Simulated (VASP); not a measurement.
A run of VASP 6.6.1:

Contents of POSCAR:

```
KMgF3
1.0
    3.9802355502      0.0000000000      0.0000000000
    0.0000000000      3.9802355502      0.0000000000
    0.0000000000      0.0000000000      3.9802355502
K Mg F
1 1 3
Direct
    0.5000000000      0.5000000000      0.5000000000
    0.0000000000      0.0000000000      0.0000000000
    0.5000000000      0.0000000000      0.0000000000
    0.0000000000      0.5000000000      0.0000000000
    0.0000000000      0.0000000000      0.5000000000
```

File INCAR.step1:

```
SYSTEM = KMgF3
ALGO = Normal ; EDIFF = 1E-4
ENCUT = 520 ; GGA = PE
ISMEAR = 0 ; LASPH = .TRUE.
LCHARG = .FALSE. ; LREAL = .FALSE.
LWAVE = .TRUE. ; NBANDS = 24
NELM = 100 ; PREC = Accurate
SIGMA = 0.01
```

INCAR.step2

```
SYSTEM = KMgF3
ALGO = Normal ; EDIFF = 1E-6
ENCUT = 520 ; ISIF = 2
ISMEAR = 0 ; ISTART = 1
LASPH = .TRUE. ; LCHARG = .TRUE.
LELF = .TRUE. ; LMIXTAU = .TRUE.
LREAL = .FALSE. ; LVHAR = .TRUE.
LWAVE = .FALSE. ; METAGGA = R2SCAN
NBANDS = 24 ; NELM = 100
PREC = Accurate ; SIGMA = 0.01
```

KPOINTS

```
k-points
0
G
  6 6 6
  0 0 0
```

Potentials or basis: VASP PAW PBE potentials, release 64 (K_sv, Mg, F).

Run with:

```sh
$ cat potpaw_PBE.64/K_sv/POTCAR potpaw_PBE.64/Mg/POTCAR potpaw_PBE.64/F/POTCAR > POTCAR
$ cp INCAR.step1 INCAR
$ mpirun -np 1 vasp_std > vasp.out
$ cp INCAR.step2 INCAR
$ mpirun -np 1 vasp_std > vasp.out
```

Hardware: 1 thread of Intel(R) Xeon(R) Platinum 8259CL CPU @ 2.50GHz (Skylake/Cascade Lake) (shared host).

Task: How long does it take, and how much memory?

Result: Run time: 110 s on 1 thread of Intel(R) Xeon(R) Platinum 8259CL CPU @ 2.50GHz (Skylake/Cascade Lake) (shared host), peak memory 0.18 GiB. Counts: k points 20.
